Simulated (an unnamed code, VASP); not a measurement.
# One calculation of Al2InAs3, two programs

Contents of INCAR:

```
SYSTEM = Al2InAs3
ALGO = Normal
EDIFF = 1E-6
EDIFFG = -0.01
ENCUT = 600
GGA = PE
IBRION = 2
ISIF = 3
ISMEAR = 0
LASPH = .True.
LCHARG = .False.
LREAL = .False.
LWAVE = .False.
NELM = 100
NSW = 100
PREC = Accurate
SIGMA = 0.02
```

KPOINTS

```
k-points
0
Gamma
  10 10 10
  0 0 0
```

Contents of POSCAR:

```
Al2InAs3
1.0
   -2.0753398247      2.0753398247      8.8125309494
    2.0753398247     -2.0753398247      8.8125309494
    2.0753398247      2.0753398247     -8.8125309494
Al In As
2 1 3
Direct
    0.8293413649      0.8293413649      0.0000000000
    0.1706586351      0.1706586351      0.0000000000
    0.5000000000      0.5000000000      0.0000000000
    0.4073136538      0.9073136538      0.5000000000
    0.0926863462      0.5926863462      0.5000000000
    0.7500000000      0.2500000000      0.5000000000
```

Input for the unnamed code:

```yaml
crystal:
  lattice:
    - [-2.0753398247, 2.0753398247, 8.8125309494]
    - [2.0753398247, -2.0753398247, 8.8125309494]
    - [2.0753398247, 2.0753398247, -8.8125309494]
  atoms:
    - { symbol: Al, position: [0.8293413649, 0.8293413649, 0.0] }
    - { symbol: Al, position: [0.1706586351, 0.1706586351, 0.0] }
    - { symbol: In, position: [0.5, 0.5, 0.0] }
    - { symbol: As, position: [0.4073136538, 0.9073136538, 0.5] }
    - { symbol: As, position: [0.0926863462, 0.5926863462, 0.5] }
    - { symbol: As, position: [0.75, 0.25, 0.5] }
basis:
  ecutwfc: 420
kpoints:
  mp_grid: { grid: [10, 10, 10] }
hamiltonian:
  xc: pbe
scf:
  occupations: { method: gaussian, width: 0.02 }
output:
  forces: true
  stress: true
  eigenvalues: true
relax:
  adjacent_minimum: "off"
  f_tol: 0.01
  max_steps: 80
  cell: { stress_tol: 0.05 }
```

Alike in both runs: task relaxation of cell and atoms; functional PBE; k mesh 10 × 10 × 10; occupations gaussian, width 0.02 eV; no spin polarisation.

|  | VASP | unnamed code |
| --- | --- | --- |
| version | VASP 6.6.1 | unnamed code |
| potentials or method | VASP PAW PBE potentials, release 64 (Al, In_d, As) | scalar-relativistic, plane waves, PAW |
| plane-wave cutoff (eV) | 600 | 420 |
| valence electrons in the cell | 34 | 64 |

The unnamed code gave:

| Quantity | Value |
| --- | --- |
| gap on the k mesh at the Fermi level, each at its own relaxed structure (eV) | 0.84 |
| relaxed volume (Å³/atom) | 25.35 |
| relaxed length of the cell vector where the two differ most in proportion (Å) | 9.306 |

Problem. What did VASP give for the same quantities?

Solution. gap on the k mesh at the Fermi level, each at its own relaxed structure (eV): 0.83; relaxed volume (Å³/atom): 25.40; relaxed length of the cell vector where the two differ most in proportion (Å): 9.303.

VASP's potentials hold 34 valence electrons a cell and the unnamed code's 64, so a difference there can come from the potentials and not from the codes.

Run times:

|  | unnamed code | VASP |
| --- | --- | --- |
| wall time | 79 s | not given |
| run on | 1 thread | 1 core |
| processor | AMD EPYC 9R45 (Zen 5) | virtual AMD Turin |
| launch command | `dft run input.yaml --threads 1 --pin off --max-ram 2560MiB --backend cpu --events-out ev --progress --plain --runs-dir out` | `mpirun -np 1 vasp_std > vasp.out` |

Each time is that of a single run on a shared host, so it is rough. The unnamed code's time covers its whole relaxation, of 4 steps. The unnamed code was a development build. These times show the scale of the cost.
